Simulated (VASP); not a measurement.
# BiW (CsCl type) (Pm-3m) in VASP: a series of runs

BiW (CsCl type) is run at these levels: PBE; tasks: single point, relaxation of cell and atoms.

Everything below comes from runs of VASP 6.6.1. Logs are shortened: lines on timing, memory, paths and dates and some standing lists are left out, and cuts for length are marked.

**1. The cell of the first run**

The structure is cubic, space group Pm-3m (No. 221). The conventional cell has a = 3.248 Å, b = 3.248 Å, c = 3.248 Å, α = 90.00°, β = 90.00°, γ = 90.00°. W (site symmetry m-3m) has 8 Bi at 2.81 Å and 6 W at 3.25 Å within 3.7 Å. Within 3.7 Å of Bi (site symmetry m-3m) lie 8 W at 2.81 Å and 6 Bi at 3.25 Å.

**2. Single point, PBE**

INCAR reads:

```
SYSTEM = BiW
PREC = Accurate
ENCUT = 520
EDIFF = 1E-7
ISMEAR = -1
SIGMA = 0.1
LREAL = .FALSE.
LASPH = .TRUE.
NELM = 60
ALGO = Normal
ISIF = 2
LWAVE = .FALSE.
LCHARG = .FALSE.
GGA = PE
NBANDS = 22
```

KPOINTS reads:

```
regular mesh
0
G
  12 12 12
  0 0 0
```

POSCAR reads:

```
BiW
1.0
    3.2477970882      0.0000000000      0.0000000000
    0.0000000000      3.2477970882      0.0000000000
    0.0000000000      0.0000000000      3.2477970882
W Bi
1 1
Direct
    0.0000000000      0.0000000000      0.0000000000
    0.5000000000      0.5000000000      0.5000000000
```

Potentials or basis: VASP PAW PBE potentials, release 64 (W_sv, Bi_d).

On the command line:

```
cat potpaw_PBE.64/W_sv/POTCAR potpaw_PBE.64/Bi_d/POTCAR > POTCAR
mpirun -np 1 vasp_std > vasp.out
```

OUTCAR:

```text
SYSTEM = BiW
   PREC = Accurate
   ENCUT = 520
   EDIFF = 1E-7
   ISMEAR = -1
   LREAL = .FALSE.
   LASPH = .TRUE.
   NELM = 60
   ISIF = 2
   GGA = PE

 ion  position               nearest neighbor table
   1  0.000  0.000  0.000-   2 2.81   2 2.81   2 2.81   2 2.81   2 2.81   2 2.81   2 2.81   2 2.81

   2  0.500  0.500  0.500-   1 2.81   1 2.81   1 2.81   1 2.81   1 2.81   1 2.81   1 2.81   1 2.81

  LATTYP: Found a simple cubic cell.
 ALAT       =     3.2477970882

  Lattice vectors:

 A1 = (   3.2477970882,   0.0000000000,   0.0000000000)
 A2 = (   0.0000000000,   3.2477970882,   0.0000000000)
 A3 = (   0.0000000000,   0.0000000000,   3.2477970882)

Analysis of symmetry for initial positions (statically):
=====================================================================
 Subroutine PRICEL returns:
 Original cell was already a primitive cell.

 Routine SETGRP: Setting up the symmetry group for a
 simple cubic supercell.

 Subroutine GETGRP returns: Found 48 space group operations
 (whereof 48 operations were pure point group operations)
 out of a pool of 48 trial point group operations.

The static configuration has the point symmetry O_h .

Analysis of symmetry for dynamics (positions and initial velocities):
=====================================================================
 Subroutine PRICEL returns:
 Original cell was already a primitive cell.

 Routine SETGRP: Setting up the symmetry group for a
 simple cubic supercell.

 Subroutine GETGRP returns: Found 48 space group operations
 (whereof 48 operations were pure point group operations)
 out of a pool of 48 trial point group operations.

The dynamic configuration has the point symmetry O_h .

 Subroutine INISYM returns: Found 48 space group operations
 (whereof 48 operations are pure point group operations),
 and found     1 'primitive' translations

----------------------------------------------------------------------------------------

                                     Primitive cell

  volume of cell :      34.2584

  direct lattice vectors                    reciprocal lattice vectors
     3.247797088  0.000000000  0.000000000     0.307901009  0.000000000  0.000000000
     0.000000000  3.247797088  0.000000000     0.000000000  0.307901009  0.000000000
     0.000000000  0.000000000  3.247797088     0.000000000  0.000000000  0.307901009

  length of vectors
     3.247797088  3.247797088  3.247797088     0.307901009  0.307901009  0.307901009

  position of ions in fractional coordinates (direct lattice)
     0.000000000  0.000000000  0.000000000
     0.500000000  0.500000000  0.500000000

  ion indices of the primitive-cell ions
   primitive index   ion index
                 1           1
                 2           2

----------------------------------------------------------------------------------------

 KPOINTS: regular mesh

Automatic generation of k-mesh.
 Grid dimensions read from file:
 generate k-points for:   12   12   12

 Generating k-lattice:

  Cartesian coordinates                     Fractional coordinates (reciprocal lattice)
     0.025658417  0.000000000  0.000000000     0.083333333  0.000000000  0.000000000
     0.000000000  0.025658417  0.000000000     0.000000000  0.083333333  0.000000000
     0.000000000  0.000000000  0.025658417     0.000000000  0.000000000  0.083333333

  Length of vectors
     0.025658417  0.025658417  0.025658417

  Shift w.r.t. Gamma in fractional coordinates (k-lattice)
     0.000000000  0.000000000  0.000000000

 Subroutine IBZKPT returns following result:
 ===========================================

 Found     84 irreducible k-points:

 Following reciprocal coordinates:
            Coordinates               Weight
  0.000000  0.000000  0.000000      1.000000
  0.083333  0.000000  0.000000      6.000000
  0.166667  0.000000  0.000000      6.000000
  0.250000  0.000000  0.000000      6.000000
  0.333333  0.000000  0.000000      6.000000
  0.416667  0.000000  0.000000      6.000000
[... 16 lines left out ...]
  0.333333  0.333333  0.000000     12.000000
  0.416667  0.333333  0.000000     24.000000
 [... further k-points ...]
   k-points           NKPTS =     84   k-points in BZ     NKDIM =     84   number of bands    NBANDS=     22
   number of dos      NEDOS =    301   number of ions     NIONS =      2
   total plane-waves  NPLWV =  13824
   dimension x,y,z NGX =    24 NGY =   24 NGZ =   24
   dimension x,y,z NGXF=    48 NGYF=   48 NGZF=   48
   ions per type =               1   1
   NGX,Y,Z   is equivalent  to a cutoff of  12.28, 12.28, 12.28 a.u.
   NGXF,Y,Z  is equivalent  to a cutoff of  24.57, 24.57, 24.57 a.u.
 SYSTEM =  BiW
   PREC   = accura    normal or accurate (medium, high low for compatibility)
   ISTART =      0    job   : 0-new  1-cont  2-samecut
   ICHARG =      2    charge: 1-file 2-atom 10-const
   ISPIN  =      1    spin polarized calculation?
   LNONCOLLINEAR =      F non collinear calculations
   LSORBIT =      F    spin-orbit coupling
   LASPH  =      T    aspherical Exc in radial PAW
   ENCUT  =  520.0 eV  38.22 Ry    6.18 a.u.   6.04  6.04  6.04*2*pi/ulx,y,z
   NELM   =     60;   NELMIN=  2; NELMDL= -5     # of ELM steps
   EDIFF  = 0.1E-06   stopping-criterion for ELM
   LREAL  =      F    real-space projection
   EDIFFG = 0.1E-05   stopping-criterion for IOM
   NSW    =      0    number of steps for IOM
   IBRION =     -1    ionic relax: 0-MD 1-quasi-New 2-CG
   NFREE  =      0    steps in history (QN), initial steepest desc. (CG)
   ISIF   =      2    stress and relaxation
   ISYM   =      2    0-nonsym 1-usesym 2-fastsym
   POTIM  = 0.5000    time-step for ionic-motion
   TEBEG  =    0.0;   TEEND  =   0.0 temperature during run
   PSTRESS=    0.0 pullay stress
   NELECT =      29.0000    total number of electrons
   NUPDOWN=      -1.0000    fix difference up-down
   EMIN   =  10.00;   EMAX   =-10.00  energy-range for DOS
   EFERMI =   0.00;   METHOD = LEGACY
   ISMEAR =    -1;   SIGMA  =   0.10  broadening in eV -4-tet -1-fermi 0-gaus
   EFERMI_NEDOS =   21; number of points for ismear=-14 and -15
   IALGO  =     38    algorithm
   IMIX   =      4    mixing-type and parameters
     AMIX     =   0.40;   BMIX     =  1.00
     AMIX_MAG =   1.60;   BMIX_MAG =  1.00
  volume/ion in A,a.u.               =      17.13       115.59
  Fermi-wavevector in a.u.,A,eV,Ry     =   1.548645  2.926515 32.630881  2.398302
  Thomas-Fermi vector in A             =   2.653566
   LORBIT       =      0    0 simple, 1 ext, 2 COOP (PROOUT), +10 PAW based schemes
   GGA     = PE    functional components
   LHFCALC =     F    Hartree Fock is set to
   AEXX    =    0.0000 exact exchange contribution
   IVDW    =     0    specifies the selected vdW correction
   LEPSILON=     F    determine dielectric tensor
   LRPA    =     F    only Hartree local field effects (RPA)
 non-spin polarized calculation
  energy-cutoff  :      520.00
  volume of cell :       34.26
 maximum number of plane-waves:       941
   NGX = 13   NGY = 13   NGZ = 13

 number of electron      28.9999999 magnetization

 Free energy of the ion-electron system (eV)
  ---------------------------------------------------
  ext. energy  EPLUGINS =         0.00000000
  ---------------------------------------------------
  free energy    TOTEN  =       -13.78896567 eV

  energy without entropy =      -13.73221183  energy(sigma->0) =      -13.76058875

 E-fermi :  13.7756     XC(G=0): -13.3259

 val. band max:       13.7738252327   @ k =   0.3333   0.3333   0.3333
 cond. band min:      13.7773742770   @ k =   0.2500   0.1667   0.0833
 fundamental gap:      0.0035490443
 Fermi energy:        13.7755834710

 k-point     1 :       0.0000    0.0000    0.0000
  band No.  band energies     occupation
      1     -60.1034      2.00000
      2     -24.3502      2.00000
      3     -24.3502      2.00000
      4     -24.3502      2.00000
      5      -9.6210      2.00000
      6      -9.6210      2.00000
[... 14 lines left out ...]
     21      25.3925      0.00000
     22      25.9617      0.00000

 k-point     2 :       0.0833    0.0000    0.0000
  band No.  band energies     occupation
      1     -60.1029      2.00000
      2     -24.3641      2.00000
      3     -24.3494      2.00000
      4     -24.3494      2.00000
      5      -9.6188      2.00000
      6      -9.5993      2.00000
[... 14 lines left out ...]
     21      25.5701      0.00000
     22      26.1725      0.00000

 k-point     3 :       0.1667    0.0000    0.0000
  band No.  band energies     occupation
      1     -60.1017      2.00000
      2     -24.4020      2.00000
      3     -24.3473      2.00000
      4     -24.3473      2.00000
      5      -9.6128      2.00000
      6      -9.5398      2.00000
[... 14 lines left out ...]
     21      26.2101      0.00000
     22      26.7255      0.00000

 k-point     4 :       0.2500    0.0000    0.0000
  band No.  band energies     occupation
      1     -60.1000      2.00000
      2     -24.4534      2.00000
      3     -24.3445      2.00000
      4     -24.3445      2.00000
      5      -9.6046      2.00000
      6      -9.4583      2.00000
[... 14 lines left out ...]
     21      26.7335      0.00000
     22      27.1535      0.00000

 k-point     5 :       0.3333    0.0000    0.0000
  band No.  band energies     occupation
      1     -60.0984      2.00000
      2     -24.5042      2.00000
      3     -24.3416      2.00000
      4     -24.3416      2.00000
      5      -9.5965      2.00000
      6      -9.3766      2.00000
[... 14 lines left out ...]
     21      25.0484      0.00000
     22      26.3841      0.00000

 k-point     6 :       0.4167    0.0000    0.0000
  band No.  band energies     occupation
      1     -60.0971      2.00000
      2     -24.5412      2.00000
      3     -24.3395      2.00000
      4     -24.3395      2.00000
      5      -9.5905      2.00000
      6      -9.3546      2.00000
[... 14 lines left out ...]
     21      23.5396      0.00000
     22      24.8738      0.00000

 k-point     7 :       0.5000    0.0000    0.0000
  band No.  band energies     occupation
      1     -60.0967      2.00000
      2     -24.5546      2.00000
      3     -24.3387      2.00000
      4     -24.3387      2.00000
      5      -9.5883      2.00000
      6      -9.3587      2.00000
[... 324 lines left out ...]
      6      -9.4256      2.00000
[... 14 lines left out ...]
     21      25.1323      0.00000
     22      26.3733      0.00000

 k-point    21 :       0.4167    0.2500    0.0000
  band No.  band energies     occupation
      1     -60.0940      2.00000
      2     -24.5243      2.00000
      3     -24.4311      2.00000
      4     -24.3283      2.00000
      5      -9.5019      2.00000
      6      -9.4484      2.00000
[... 14 lines left out ...]
     21      25.5774      0.00000
     22      25.7192      0.00000

 k-point    22 :       0.5000    0.2500    0.0000
  band No.  band energies     occupation
      1     -60.0936      2.00000
      2     -24.5369      2.00000
      3     -24.4296      2.00000
      4     -24.3271      2.00000
      5      -9.4995      2.00000
      6      -9.4566      2.00000
[... 14 lines left out ...]
     21      25.4741      0.00000
     22      25.7615      0.00000

 k-point    23 :       0.3333    0.3333    0.0000
  band No.  band energies     occupation
      1     -60.0936      2.00000
      2     -24.4864      2.00000
      3     -24.4776      2.00000
      4     -24.3264      2.00000
      5      -9.4870      2.00000
      6      -9.4652      2.00000
[... 14 lines left out ...]
     21      23.9782      0.00000
     22      26.4181      0.00000

 k-point    24 :       0.4167    0.3333    0.0000
  band No.  band energies     occupation
      1     -60.0925      2.00000
      2     -24.5159      2.00000
      3     -24.4764      2.00000
      4     -24.3227      2.00000
      5      -9.4937      2.00000
      6      -9.4757      2.00000
[... 14 lines left out ...]
     21      24.1471      0.00000
     22      26.4654      0.00000

 [... further k-points ...]
[... 5 lines left out ...]
  --------------------------------------------------------------------------------------
  -------------------------------------------------------------------------------------
  Total        8.1901076      8.1901076      8.1901076     -0.0000000     -0.0000000      0.0000000
  in kB      383.0306483    383.0306483    383.0306483     -0.0000000     -0.0000000      0.0000000
  external PRESSURE =     383.0306483 kB  Pullay stress =       0.0000000 kB

 VOLUME and BASIS-vectors are now :
 -----------------------------------------------------------------------------
  energy-cutoff  :      520.00
  volume of cell :       34.26
      direct lattice vectors                 reciprocal lattice vectors
     3.247797088  0.000000000  0.000000000     0.307901009  0.000000000  0.000000000
     0.000000000  3.247797088  0.000000000     0.000000000  0.307901009  0.000000000
     0.000000000  0.000000000  3.247797088     0.000000000  0.000000000  0.307901009

 POSITION                                       TOTAL-FORCE (eV/Angst)
 -----------------------------------------------------------------------------------
      0.00000      0.00000      0.00000         0.000000      0.000000      0.000000
      1.62390      1.62390      1.62390         0.000000      0.000000      0.000000
 -----------------------------------------------------------------------------------
    total drift:                                0.000000      0.000000     -0.000000

  FREE ENERGIE OF THE ION-ELECTRON SYSTEM (eV)
  ---------------------------------------------------
  free  energy   TOTEN  =       -13.7889656654 eV

  energy  without entropy=      -13.7322118344  energy(sigma->0) =      -13.76058875
```

It took 26 s on 1 thread of Intel Xeon Platinum 8259CL at 2.50GHz (Skylake/Cascade Lake), shared host; peak memory 0.18 GiB.

Results:

```yaml
Free_energy: -13.7890 eV
Pressure: 38.3 GPa
Band_gap_on_the_k_mesh: zero (an odd number of electrons rules out a gap without spin polarisation)
```

Caveat: the cell stands under pressure; spin-orbit coupling is left out, which moves the levels of the heavy elements.

**3. Relaxation of cell and atoms, PBE, target pressure 38 GPa, at which the enthalpy is minimised**

INCAR reads:

```
SYSTEM = BiW
PREC = Accurate
ENCUT = 600
EDIFF = 1E-6
ISMEAR = -1
SIGMA = 0.1
LREAL = .False.
LASPH = .True.
NELM = 80
ALGO = Normal
ISIF = 3
LWAVE = .False.
LCHARG = .False.
GGA = PE
IBRION = 2
NSW = 32
EDIFFG = -0.005
PSTRESS = 380.0
```

KPOINTS reads:

```
regular mesh
0
Gamma
  12 12 12
  0 0 0
```

POSCAR is that of step 2.

Potentials or basis: VASP PAW PBE potentials, release 64 (W_sv, Bi_d).

On the command line:

```
cat potpaw_PBE.64/W_sv/POTCAR potpaw_PBE.64/Bi_d/POTCAR > POTCAR
mpirun -np 1 vasp_std > vasp.out
```

OUTCAR:

```text
SYSTEM = BiW
   PREC = Accurate
   ENCUT = 600
   EDIFF = 1E-6
   ISMEAR = -1
   LREAL = .False.
   LASPH = .True.
   NELM = 80
   ISIF = 3
   GGA = PE
   IBRION = 2
   NSW = 32
   EDIFFG = -0.005
   PSTRESS = 380.0

 ion  position               nearest neighbor table
   1  0.000  0.000  0.000-   2 2.81   2 2.81   2 2.81   2 2.81   2 2.81   2 2.81   2 2.81   2 2.81

   2  0.500  0.500  0.500-   1 2.81   1 2.81   1 2.81   1 2.81   1 2.81   1 2.81   1 2.81   1 2.81

  LATTYP: Found a simple cubic cell.
 ALAT       =     3.2477970882

  Lattice vectors:

 A1 = (   3.2477970882,   0.0000000000,   0.0000000000)
 A2 = (   0.0000000000,   3.2477970882,   0.0000000000)
 A3 = (   0.0000000000,   0.0000000000,   3.2477970882)

Analysis of symmetry for initial positions (statically):
=====================================================================
 Subroutine PRICEL returns:
 Original cell was already a primitive cell.

 Routine SETGRP: Setting up the symmetry group for a
 simple cubic supercell.

 Subroutine GETGRP returns: Found 48 space group operations
 (whereof 48 operations were pure point group operations)
[... 164 lines left out ...]

  energy without entropy =      -13.73254306  energy(sigma->0) =      -13.76092084

------------------------ aborting loop because EDIFF is reached ----------------------------------------

  FORCE on cell =-STRESS in cart. coord.  units (eV):
  Direction    XX          YY          ZZ          XY          YZ          ZX
  --------------------------------------------------------------------------------------
  -------------------------------------------------------------------------------------
  Total        8.2044081      8.2044081      8.2044081     -0.0000000     -0.0000000      0.0000000
  in kB      383.6994464    383.6994464    383.6994464     -0.0000000     -0.0000000      0.0000000
  external PRESSURE =       3.6994464 kB  Pullay stress =     380.0000000 kB
[... 63 lines left out ...]
--------------------------------------- Ionic step        3  -------------------------------------------

 number of electron      28.9999996 magnetization

 Free energy of the ion-electron system (eV)
  ---------------------------------------------------
  ext. energy  EPLUGINS =         0.00000000
  ---------------------------------------------------
  free energy    TOTEN  =       -13.79902055 eV

  energy without entropy =      -13.74219087  energy(sigma->0) =      -13.77060571

 E-fermi :  13.7553     XC(G=0): -13.3190

 val. band max:       13.7514396389   @ k =   0.3333   0.3333   0.3333
 cond. band min:      13.7574409260   @ k =   0.2500   0.1667   0.0833
 fundamental gap:      0.0060012870
 Fermi energy:        13.7552900559

 k-point     1 :       0.0000    0.0000    0.0000
  band No.  band energies     occupation
      1     -60.1253      2.00000
      2     -24.3716      2.00000
      3     -24.3716      2.00000
      4     -24.3716      2.00000
      5      -9.6380      2.00000
      6      -9.6380      2.00000
[... 481 lines left out ...]
      5      -9.5111      2.00000
      6      -9.4932      2.00000
[... 10 lines left out ...]
     17      16.4817      0.00000
     18      18.2502      0.00000

 [... further k-points ...]
[... 5 lines left out ...]
  --------------------------------------------------------------------------------------
  -------------------------------------------------------------------------------------
  Total        8.1390070      8.1390070      8.1390070     -0.0000000     -0.0000000      0.0000000
  in kB      380.1881022    380.1881022    380.1881022     -0.0000000     -0.0000000      0.0000000
  external PRESSURE =       0.1881022 kB  Pullay stress =     380.0000000 kB
[... 21 lines left out ...]
  energy  without entropy=      -13.7421908693  energy(sigma->0) =      -13.77060571

  enthalpy is  TOTEN    =        -5.6640403986 eV   P V=        8.1349801522

 reached required accuracy - stopping structural energy minimisation
```

Wall time 84 s (1 thread of Intel Xeon Platinum 8259CL at 2.50GHz (Skylake/Cascade Lake), shared host); peak memory 0.21 GiB.

Results:

* Free energy: -13.7990 eV
* Relaxed volume: 17.15 Å³/atom
* Relaxed cell: a = 3.249 Å, b = 3.249 Å, c = 3.249 Å, α = 90.00°, β = 90.00°, γ = 90.00°
* Space group after relaxing (to 0.1 Å): Pm-3m (No. 221)
* Energy change on relaxing (the run minimises the enthalpy): -4.9 meV/atom
* Ionic steps: 3
* Pressure after relaxing: 38.0 GPa
* Band gap on the k mesh: zero (an odd number of electrons rules out a gap without spin polarisation)

Step by step:
| step | energy change (eV) | largest force (eV/Å) | pressure (GPa) | volume (Å³) |
| --- | --- | --- | --- | --- |
| 1 | 0.0000 | 0.0000 | 38.37 | 34.26 |
| 2 | -0.0460 | 0.0000 | 36.60 | 34.45 |
| 3 | -0.0097 | 0.0000 | 38.02 | 34.30 |

Final structure:
```xyz
2
Lattice="3.2491 0.0000 0.0000 0.0000 3.2491 0.0000 0.0000 0.0000 3.2491" Properties=species:S:1:pos:R:3 pbc="T T T"
W     0.0000    0.0000    0.0000
Bi    1.6245    1.6245    1.6245
```

Caveat: the cell is relaxed towards a set pressure, so the run minimises the enthalpy, not the energy; spin-orbit coupling is left out, which moves the levels of the heavy elements.
